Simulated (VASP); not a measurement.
Input of a VASP 6.6.1 run:

The input INCAR:

```
SYSTEM = MgSe
PREC     = Accurate       ! precision mode
ENCUT    = 600            ! plane-wave cutoff, eV
EDIFF    = 1E-6           ! SCF threshold, eV
ISMEAR   = -1             ! smearing method
SIGMA    = 0.01           ! smearing width, eV
LREAL    = .FALSE.        ! projectors in reciprocal space
LASPH    = .TRUE.         ! aspherical terms in the spheres
NELM     = 120            ! most SCF steps
ALGO     = Normal         ! electronic algorithm
ISIF     = 2              ! what is computed and relaxed
LWAVE    = .FALSE.        ! write WAVECAR
LCHARG   = .FALSE.        ! write CHGCAR
GGA      = PS             ! functional
NBANDS   = 16             ! bands
GGA_COMPAT= .FALSE.
```

Contents of KPOINTS:

```
regular mesh
0
G
  7 7 4
  0 0 0
```

The input POSCAR:

```
MgSe
1.0
    4.3042621002      0.0000000000      0.0000000000
   -2.1521310501      3.7276003233      0.0000000000
    0.0000000000      0.0000000000      6.9504129063
Mg Se
2 2
Direct
    0.6666666667      0.3333333333      0.4983122400
    0.3333333333      0.6666666667      0.9983122400
    0.6666666667      0.3333333333      0.8766877600
    0.3333333333      0.6666666667      0.3766877600
```

Potentials or basis: VASP PAW PBE potentials, release 64 (Mg, Se).

The run is started by

```bash
$ cat potpaw_PBE.64/Mg/POTCAR potpaw_PBE.64/Se/POTCAR > POTCAR
$ mpirun -np 1 vasp_std > vasp.out
```

Q: Predict the pressure.

A: -2.7 GPa.

Q: What does it give for the band gap on the k mesh?

A: 2.28 eV, direct.

Q: Estimate the largest force.

A: 0.007 eV/Å.

Forces in eV/Å, atoms in the order of the input:
```
Mg   0.000  0.000 -0.007
Mg   0.000  0.000 -0.007
Se   0.000  0.000  0.007
Se   0.000  0.000  0.007
```

Caveat: the PAW data sets were made with another functional, which shifts forces and pressure a little.

Run time: the PBEsol single point behind this (4 atoms in its input) took 31 s of wall time on one MPI rank of Intel Xeon Platinum 8488C (Sapphire Rapids). The host was shared with other jobs, which can slow a run.
